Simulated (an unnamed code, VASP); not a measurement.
# Two plane-wave programs on SiO2

```xyz
6
Lattice="-2.4625 2.4625 3.6437 2.4625 -2.4625 3.6437 2.4625 2.4625 -3.6437" Properties=species:S:1:pos:R:3 pbc="T T T"
Si   -0.0003   -0.0002    0.0001
Si   -0.0003    2.4627    1.8216
O     1.2330    2.9507    2.7302
O     0.4874    1.2312    0.9110
O    -1.2294    1.9742    2.7354
O    -0.4904    3.6938    0.9109
```

Change from the starting cell: atom 6 moved 0.45 Å; relaxed back.

Alike in both runs: functional LDA; k mesh 6 × 6 × 6; occupations gaussian, width 0.05 eV; no spin polarisation.

The unnamed code relaxed the structure, and its values are those at the end. VASP's run is a single point on that final structure, the one shown.

|  | VASP | unnamed code |
| --- | --- | --- |
| version | VASP 6.6.1 | unnamed code |
| potentials or method | VASP PAW LDA potentials, release 64 (Si, O) | scalar-relativistic, plane waves, PAW |
| plane-wave cutoff (eV) | 600 | 420 |
| valence electrons in the cell | 32 | 32 |

```csv
,VASP,unnamed code,unnamed code less VASP
gap on the k mesh at the Fermi level (eV),5.77,5.76,-0.001
least direct gap on the mesh (eV),5.77,5.76,-0.001
pressure (GPa),0.3,0.0,-0.30
rms of the force components (eV/Å),0.012,0.003,-0.0092
```

LDA's correlation is that of Perdew and Zunger in VASP and of Perdew and Wang (1992) in the unnamed code. The unnamed code's warnings: stress scf threshold loose.

How long it took:

- unnamed code: 40 s of wall time on 2 threads of an Intel Xeon Platinum 8488C (Sapphire Rapids), started by `dft run input.yaml --threads 2 --pin off --max-ram 5120MiB --backend cpu --events-out ev --progress --plain --runs-dir out`.

Each run was timed once on a shared host, so it is rough. The unnamed code's time covers its whole relaxation, of 5 steps. The unnamed code was a development build.
